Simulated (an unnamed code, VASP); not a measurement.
**One calculation of CsRu3, two programs**

```xyz
8
Lattice="6.2676 0.0000 0.0000 -3.1338 5.4279 0.0000 0.0000 0.0000 5.0307" Properties=species:S:1:pos:R:3 pbc="T T T"
Cs    0.0000    3.6186    1.2577
Cs    3.1338    1.8093    3.7730
Ru    3.1338    3.6150    1.2577
Ru   -1.5638    4.5214    3.7730
Ru    1.5700    0.9065    1.2577
Ru    0.0000    1.8129    3.7730
Ru    4.6975    0.9065    1.2577
Ru    1.5638    4.5214    3.7730
```

Alike in both runs: task relaxation of cell and atoms; functional PBE; k mesh 3 × 3 × 4; occupations gaussian, width 0.1 eV; no spin polarisation.

|  | VASP | unnamed code |
| --- | --- | --- |
| version | VASP 6.6.1 | unnamed code |
| potentials or method | VASP PAW PBE potentials, release 64 (Cs_sv, Ru_pv), cutoff 600 eV | scalar-relativistic, plane waves, PAW |
| valence electrons in the cell | 102 | 114 |

VASP gave:

```
gap on the k mesh at the Fermi level, each at its own relaxed structure (eV) : none
relaxed volume (Å³/atom)                                                     : 28.85
relaxed cell length with the largest relative difference (Å)                 : 3.269
```

Question: Which values does the unnamed code return?

Answer: gap on the k mesh at the Fermi level, each at its own relaxed structure (eV): none; relaxed volume (Å³/atom): 30.64; relaxed cell length with the largest relative difference (Å): 4.257.

A gap of «none» marks a metal or a gap that the smearing closes. One of these differences is far larger than is usual between the two programs; its cause wasn't traced. VASP's potentials hold 102 valence electrons a cell and the unnamed code's 114, so a difference there can come from the potentials and not from the codes.

The k mesh is coarse, so the values compare programs but aren't converged. Spin-orbit coupling is off throughout. Noted on VASP's run: the volume moved by over 15 %.

Run times:

|  | VASP | unnamed code |
| --- | --- | --- |
| wall time | not given | 126 s |
| run on | 1 core | 1 thread |
| processor | Intel Xeon Platinum 8259CL (Skylake/Cascade Lake) | Intel Xeon Platinum 8375C (Ice Lake) |
| launch command | `mpirun -np 1 vasp_std > vasp.out` | `dft run input.yaml --threads 1 --pin off --max-ram 2560MiB --backend cpu --events-out ev --progress --plain --runs-dir out` |

Each run was timed once on a shared host, so it is rough. The unnamed code's time covers its whole relaxation, of 17 steps. The unnamed code was a development build. These times show the scale of the cost.
